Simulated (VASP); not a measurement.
# Ga2O3 (C2/m) in VASP: settings compared

Aim: see how the results for Ga2O3 move with the level of theory and the settings. Levels: PBE, LDA. Tasks: single point.

Everything below comes from runs of VASP 6.6.1. Logs are shortened: lines on timing, memory, paths and dates and some standing lists are left out, and cuts for length are marked.

## 1. The cell of the first run

The structure is monoclinic, space group C2/m (No. 12). Conventional cell: a = 12.280 Å, b = 3.048 Å, c = 5.817 Å, α = 90.00°, β = 103.76°, γ = 90.00°. Within 2.6 Å of Ga (site symmetry m) lie 6 O at 1.94 to 2.08 Å. Within 2.4 Å of Ga (site symmetry m) lie 4 O at 1.84 to 1.87 Å. Within 2.4 Å of O (site symmetry m) lie 3 Ga at 1.84 to 1.94 Å. Within 2.5 Å of O (site symmetry m) lie 4 Ga at 1.87 to 2.08 Å. Within 2.4 Å of O (site symmetry m) lie 3 Ga at 1.84 to 1.95 Å.

## 2. Single point, PBE

The input, INCAR:

```
PREC = Accurate
ENCUT = 520
EDIFF = 1E-6
ISMEAR = 0
SIGMA = 0.01
LREAL = False
LASPH = True
NELM = 80
ALGO = Normal
ISIF = 2
LWAVE = False
LCHARG = True
GGA = PE
LVHAR = True
NBANDS = 55
KPAR = 2
```

The input, KPOINTS:

```
regular mesh
0
Gamma
  8 8 4
```

The input, POSCAR:

```
Ga2O3
1.0
    6.1402370000     -1.5237840000      0.0000000000
    6.1402370000      1.5237840000      0.0000000000
   -1.3841310000      0.0000000000      5.6503490000
Ga O
4 6
Direct
    0.3411620000      0.3411620000      0.6852700000
    0.6588380000      0.6588380000      0.3147300000
    0.9095260000      0.9095260000      0.2052140000
    0.0904740000      0.0904740000      0.7947860000
    0.5035310000      0.5035310000      0.7433360000
    0.4964690000      0.4964690000      0.2566640000
    0.8266290000      0.8266290000      0.4367700000
    0.1733710000      0.1733710000      0.5632300000
    0.1645050000      0.1645050000      0.1091540000
    0.8354950000      0.8354950000      0.8908460000
```

Potentials or basis: VASP PAW PBE potentials, release 64 (Ga_d, O).

Command:

```console
> cat potpaw_PBE.64/Ga_d/POTCAR potpaw_PBE.64/O/POTCAR > POTCAR
> mpirun -np 2 vasp_std > vasp.out
```

OUTCAR:

```text
PREC = Accurate
   ENCUT = 520
   EDIFF = 1E-6
   ISMEAR = 0
   LREAL = False
   LASPH = True
   NELM = 80
   ISIF = 2
   GGA = PE

 ion  position               nearest neighbor table
   1  0.341  0.341  0.685-   5 1.94  10 1.95  10 1.95   8 2.01   7 2.08   7 2.08
   2  0.659  0.659  0.315-   6 1.94   9 1.95   9 1.95   7 2.01   8 2.08   8 2.08
   3  0.910  0.910  0.205-  10 1.84   6 1.84   6 1.84   7 1.87
   4  0.090  0.090  0.795-   9 1.84   5 1.84   5 1.84   8 1.87
   5  0.504  0.504  0.743-   4 1.84   4 1.84   1 1.94
   6  0.496  0.496  0.257-   3 1.84   3 1.84   2 1.94
   7  0.827  0.827  0.437-   3 1.87   2 2.01   1 2.08   1 2.08
   8  0.173  0.173  0.563-   4 1.87   1 2.01   2 2.08   2 2.08
   9  0.165  0.165  0.109-   4 1.84   2 1.95   2 1.95
  10  0.835  0.835  0.891-   3 1.84   1 1.95   1 1.95

  LATTYP: Found a base centered monoclinic cell.
 ALAT       =    12.2804740000
 B/A-ratio  =     0.2481637109
 C/A-ratio  =     0.4737121944
 COS(beta)  =    -0.2379290667

  Lattice vectors:

 A1 = (   6.1402370000,  -1.5237840000,   0.0000000000)
 A2 = (   6.1402370000,   1.5237840000,   0.0000000000)
 A3 = (  -1.3841310000,   0.0000000000,   5.6503490000)

Analysis of symmetry for initial positions (statically):
=====================================================================
 Subroutine PRICEL returns:
 Original cell was already a primitive cell.

 Routine SETGRP: Setting up the symmetry group for a
 base centered monoclinic supercell.

 Subroutine GETGRP returns: Found  4 space group operations
 (whereof  4 operations were pure point group operations)
 out of a pool of  4 trial point group operations.

The static configuration has the point symmetry C_2h.

Analysis of symmetry for dynamics (positions and initial velocities):
=====================================================================
 Subroutine PRICEL returns:
 Original cell was already a primitive cell.

 Routine SETGRP: Setting up the symmetry group for a
 base centered monoclinic supercell.

 Subroutine GETGRP returns: Found  4 space group operations
 (whereof  4 operations were pure point group operations)
 out of a pool of  4 trial point group operations.

The dynamic configuration has the point symmetry C_2h.

 Subroutine INISYM returns: Found  4 space group operations
 (whereof  4 operations are pure point group operations),
 and found     1 'primitive' translations

----------------------------------------------------------------------------------------

                                     Primitive cell

  volume of cell :     105.7338

  direct lattice vectors                    reciprocal lattice vectors
     6.140237000 -1.523784000  0.000000000     0.081430082 -0.328130496  0.019947423
     6.140237000  1.523784000  0.000000000     0.081430082  0.328130496  0.019947423
    -1.384131000  0.000000000  5.650349000     0.000000000  0.000000000  0.176980218

  length of vectors
     6.326486236  6.326486236  5.817410287     0.338671493  0.338671493  0.176980218

  position of ions in fractional coordinates (direct lattice)
     0.341162000  0.341162000  0.685270000
     0.658838000  0.658838000  0.314730000
     0.909526000  0.909526000  0.205214000
     0.090474000  0.090474000  0.794786000
     0.503531000  0.503531000  0.743336000
     0.496469000  0.496469000  0.256664000
     0.826629000  0.826629000  0.436770000
     0.173371000  0.173371000  0.563230000
     0.164505000  0.164505000  0.109154000
     0.835495000  0.835495000  0.890846000

  ion indices of the primitive-cell ions
   primitive index   ion index
                 1           1
                 2           2
                 3           3
                 4           4
                 5           5
                 6           6
                 7           7
                 8           8
                 9           9
                10          10

----------------------------------------------------------------------------------------

 KPOINTS: regular mesh

Automatic generation of k-mesh.
 Grid dimensions read from file:
 generate k-points for:    8    8    4

 Generating k-lattice:

  Cartesian coordinates                     Fractional coordinates (reciprocal lattice)
     0.010178760 -0.041016312  0.002493428     0.125000000  0.000000000 -0.000000000
     0.010178760  0.041016312  0.002493428     0.000000000  0.125000000 -0.000000000
     0.000000000  0.000000000  0.044245055     0.000000000  0.000000000  0.250000000

  Length of vectors
     0.042333937  0.042333937  0.044245055

  Shift w.r.t. Gamma in fractional coordinates (k-lattice)
     0.000000000  0.000000000  0.000000000

 Subroutine IBZKPT returns following result:
 ===========================================

 Found     78 irreducible k-points:

 Following reciprocal coordinates:
            Coordinates               Weight
  0.000000  0.000000  0.000000      1.000000
  0.125000  0.000000  0.000000      4.000000
  0.250000  0.000000  0.000000      4.000000
  0.375000  0.000000  0.000000      4.000000
  0.500000  0.000000  0.000000      2.000000
  0.125000  0.125000  0.000000      2.000000
[... 16 lines left out ...]
  0.125000  0.000000  0.250000      4.000000
  0.250000  0.000000  0.250000      4.000000
 [... further k-points ...]
   k-points           NKPTS =     78   k-points in BZ     NKDIM =     78   number of bands    NBANDS=     55
   number of dos      NEDOS =    301   number of ions     NIONS =     10
   total plane-waves  NPLWV = 110592
   dimension x,y,z NGX =    48 NGY =   48 NGZ =   48
   dimension x,y,z NGXF=    96 NGYF=   96 NGZF=   96
   ions per type =               4   6
   NGX,Y,Z   is equivalent  to a cutoff of  12.61, 12.61, 13.72 a.u.
   NGXF,Y,Z  is equivalent  to a cutoff of  25.23, 25.23, 27.43 a.u.
 SYSTEM =  unknown system
   PREC   = accura    normal or accurate (medium, high low for compatibility)
   ISTART =      0    job   : 0-new  1-cont  2-samecut
   ICHARG =      2    charge: 1-file 2-atom 10-const
   ISPIN  =      1    spin polarized calculation?
   LNONCOLLINEAR =      F non collinear calculations
   LSORBIT =      F    spin-orbit coupling
   LASPH  =      T    aspherical Exc in radial PAW
   ENCUT  =  520.0 eV  38.22 Ry    6.18 a.u.  11.76 11.76 10.82*2*pi/ulx,y,z
   NELM   =     80;   NELMIN=  2; NELMDL= -5     # of ELM steps
   EDIFF  = 0.1E-05   stopping-criterion for ELM
   LREAL  =      F    real-space projection
   EDIFFG = 0.1E-04   stopping-criterion for IOM
   NSW    =      0    number of steps for IOM
   IBRION =     -1    ionic relax: 0-MD 1-quasi-New 2-CG
   NFREE  =      0    steps in history (QN), initial steepest desc. (CG)
   ISIF   =      2    stress and relaxation
   ISYM   =      2    0-nonsym 1-usesym 2-fastsym
   POTIM  = 0.5000    time-step for ionic-motion
   TEBEG  =    0.0;   TEEND  =   0.0 temperature during run
   PSTRESS=    0.0 pullay stress
   NELECT =      88.0000    total number of electrons
   NUPDOWN=      -1.0000    fix difference up-down
   EMIN   =  10.00;   EMAX   =-10.00  energy-range for DOS
   EFERMI =   0.00;   METHOD = LEGACY
   ISMEAR =     0;   SIGMA  =   0.01  broadening in eV -4-tet -1-fermi 0-gaus
   EFERMI_NEDOS =   21; number of points for ismear=-14 and -15
   IALGO  =     38    algorithm
   IMIX   =      4    mixing-type and parameters
     AMIX     =   0.40;   BMIX     =  1.00
     AMIX_MAG =   1.60;   BMIX_MAG =  1.00
  volume/ion in A,a.u.               =      10.57        71.35
  Fermi-wavevector in a.u.,A,eV,Ry     =   1.539919  2.910024 32.264169  2.371350
  Thomas-Fermi vector in A             =   2.646079
   LORBIT       =      0    0 simple, 1 ext, 2 COOP (PROOUT), +10 PAW based schemes
   GGA     = PE    functional components
   LHFCALC =     F    Hartree Fock is set to
   AEXX    =    0.0000 exact exchange contribution
   IVDW    =     0    specifies the selected vdW correction
   LEPSILON=     F    determine dielectric tensor
   LRPA    =     F    only Hartree local field effects (RPA)
 non-spin polarized calculation
 Gauss-broadening in eV      SIGMA  =   0.01
  energy-cutoff  :      520.00
  volume of cell :      105.73
 maximum number of plane-waves:      2871
   NGX = 23   NGY = 23   NGZ = 21

 number of electron      88.0000016 magnetization

 Free energy of the ion-electron system (eV)
  ---------------------------------------------------
  ext. energy  EPLUGINS =         0.00000000
  ---------------------------------------------------
  free energy    TOTEN  =       -59.57954606 eV

  energy without entropy =      -59.57954606  energy(sigma->0) =      -59.57954606

 E-fermi :   3.8397     XC(G=0): -11.5752

 val. band max:        3.7906292885   @ k =   0.5000   0.3750   0.5000
 cond. band min:       6.0813663167   @ k =   0.0000   0.0000   0.0000
 fundamental gap:      2.2907370281
 Fermi energy:         3.8396923646

 k-point     1 :       0.0000    0.0000    0.0000
  band No.  band energies     occupation
      1     -15.0960      2.00000
      2     -13.9243      2.00000
      3     -13.9108      2.00000
      4     -13.8110      2.00000
      5     -13.3412      2.00000
      6     -13.3212      2.00000
[... 47 lines left out ...]
     54      16.0556      0.00000
     55      16.3923      0.00000

 k-point     2 :       0.1250    0.0000    0.0000
  band No.  band energies     occupation
      1     -14.9766      2.00000
      2     -13.9171      2.00000
      3     -13.8781      2.00000
      4     -13.7292      2.00000
      5     -13.3429      2.00000
      6     -13.3214      2.00000
[... 47 lines left out ...]
     54      15.1827      0.00000
     55      15.4012      0.00000
[... 1216 lines left out ...]
     54      15.4129      0.00000
     55      15.8528      0.00000

 k-point    24 :       0.2500    0.0000    0.2500
  band No.  band energies     occupation
      1     -14.5505      2.00000
      2     -13.9741      2.00000
      3     -13.8171      2.00000
      4     -13.5780      2.00000
      5     -13.3792      2.00000
      6     -13.2967      2.00000
[... 47 lines left out ...]
     54      14.5036      0.00000
     55      15.7546      0.00000

 [... further k-points ...]

------------------------ aborting loop because EDIFF is reached ----------------------------------------

  FORCE on cell =-STRESS in cart. coord.  units (eV):
  Direction    XX          YY          ZZ          XY          YZ          ZX
  --------------------------------------------------------------------------------------
  -------------------------------------------------------------------------------------
  Total        4.7771635      5.1068686      4.7465808      0.0000000      0.0000000      0.0978286
  in kB       72.3880497     77.3840494     71.9246320      0.0000000      0.0000000      1.4823907
  external PRESSURE =      73.8989104 kB  Pullay stress =       0.0000000 kB

 VOLUME and BASIS-vectors are now :
 -----------------------------------------------------------------------------
  energy-cutoff  :      520.00
  volume of cell :      105.73
      direct lattice vectors                 reciprocal lattice vectors
     6.140237000 -1.523784000  0.000000000     0.081430082 -0.328130496  0.019947423
     6.140237000  1.523784000  0.000000000     0.081430082  0.328130496  0.019947423
    -1.384131000  0.000000000  5.650349000     0.000000000  0.000000000  0.176980218

 POSITION                                       TOTAL-FORCE (eV/Angst)
 -----------------------------------------------------------------------------------
      3.24113      0.00000      3.87201         0.040209      0.000000      0.055384
      7.65522      0.00000      1.77833        -0.040209      0.000000     -0.055384
     10.88537      0.00000      1.15953         0.017169      0.000000     -0.027604
      0.01098      0.00000      4.49082        -0.017169      0.000000      0.027604
      5.15472      0.00000      4.20011        -0.004571      0.000000     -0.027555
      5.74162      0.00000      1.45024         0.004571      0.000000      0.027555
      9.54685      0.00000      2.46790         0.026358      0.000000      0.012938
      1.34949      0.00000      3.18245        -0.026358      0.000000     -0.012938
      1.86912      0.00000      0.61676         0.171223      0.000000     -0.006581
      9.02723      0.00000      5.03359        -0.171223      0.000000      0.006581
 -----------------------------------------------------------------------------------
    total drift:                                0.000000     -0.000000     -0.000000

  FREE ENERGIE OF THE ION-ELECTRON SYSTEM (eV)
  ---------------------------------------------------
  free  energy   TOTEN  =       -59.5795460617 eV

  energy  without entropy=      -59.5795460617  energy(sigma->0) =      -59.57954606
```

It took 7.3 min on 2 MPI ranks of Intel Xeon Platinum 8259CL at 2.50GHz (Skylake/Cascade Lake), shared host; peak memory 0.53 GiB.

Results:

```
Free energy            : -59.5795 eV
Pressure               : 7.4 GPa
Largest force          : 0.171 eV/Å
Band gap on the k mesh : 2.29 eV (least direct gap 2.31 eV)
```

Forces in eV/Å, atoms in the order of the input:
```
Ga   0.040  0.000  0.055
Ga  -0.040  0.000 -0.055
Ga   0.017  0.000 -0.028
Ga  -0.017  0.000  0.028
O   -0.005  0.000 -0.028
O    0.005  0.000  0.028
O    0.026  0.000  0.013
O   -0.026  0.000 -0.013
O    0.171  0.000 -0.007
O   -0.171  0.000  0.007
```

Stress tensor (GPa, compression positive):
```
7.24 0.00 0.15
0.00 7.74 0.00
0.15 0.00 7.19
```

Caveat: the cell stands under pressure. A k mesh can miss the band edges.

## 3. Single point, LDA

The input, INCAR:

```
SYSTEM = Ga2O3
PREC = Accurate ; ENCUT = 520
EDIFF = 1E-6 ; ISMEAR = 0
SIGMA = 0.01 ; LREAL = .FALSE.
LASPH = .TRUE. ; NELM = 80
ALGO = Normal ; ISIF = 2
LWAVE = .FALSE. ; LCHARG = .FALSE.
GGA = CA ; NBANDS = 55
KPAR = 2
```

The input, KPOINTS:

```
Automatic mesh
0
G
  8 8 4
  0 0 0
```

POSCAR is that of step 2.

Potentials or basis: VASP PAW LDA potentials, release 64 (Ga_d, O).

Command:

```console
> cat potpaw_LDA.64/Ga_d/POTCAR potpaw_LDA.64/O/POTCAR > POTCAR
> mpirun -np 2 vasp_std > vasp.out
```

Run time: 6.5 min. Hardware: 2 MPI ranks of Intel Xeon Platinum 8259CL at 2.50GHz (Skylake/Cascade Lake), shared host; peak memory 0.46 GiB.

The run converged. Its results:

* Free energy: -68.1955 eV
* Pressure: -4.9 GPa
* Largest force: 0.094 eV/Å
* Band gap on the k mesh: 2.20 eV (least direct gap 2.23 eV)

Forces on the atoms (eV/Å):
```
Ga   0.026  0.000  0.063
Ga  -0.026  0.000 -0.063
Ga   0.079  0.000 -0.014
Ga  -0.079  0.000  0.014
O    0.062  0.000  0.021
O   -0.062  0.000 -0.021
O   -0.059  0.000  0.030
O    0.059  0.000 -0.030
O   -0.071  0.000  0.061
O    0.071  0.000 -0.061
```

Stress tensor (GPa, compression positive):
```
-4.72  0.00 -0.01
 0.00 -5.06  0.00
-0.01  0.00 -5.04
```

Levels at points of the mesh, in eV from the valence-band top:
```
           k point  band 41  band 42  band 43  band 44  band 45  band 46  band 47  band 48
(0.00, 0.00, 0.00)    -0.71    -0.50    -0.30    -0.02     2.20     5.43     6.46     6.48
(0.50, 0.00, 0.00)    -0.81    -0.74    -0.49    -0.11     5.35     6.24     6.95     7.17
(0.50, 0.50, 0.00)    -0.72    -0.70    -0.43    -0.15     4.34     4.60     5.55     6.32
(0.00, 0.00, 0.50)    -0.68    -0.67    -0.53    -0.30     4.56     4.69     6.47     6.92
(0.50, 0.00, 0.50)    -1.13    -1.05    -0.74    -0.65     6.61     6.65     7.54     7.72
(0.50, 0.50, 0.50)    -0.68    -0.64    -0.62    -0.01     4.96     5.09     5.99     6.29
```

Caveat: the cell stands under tension.
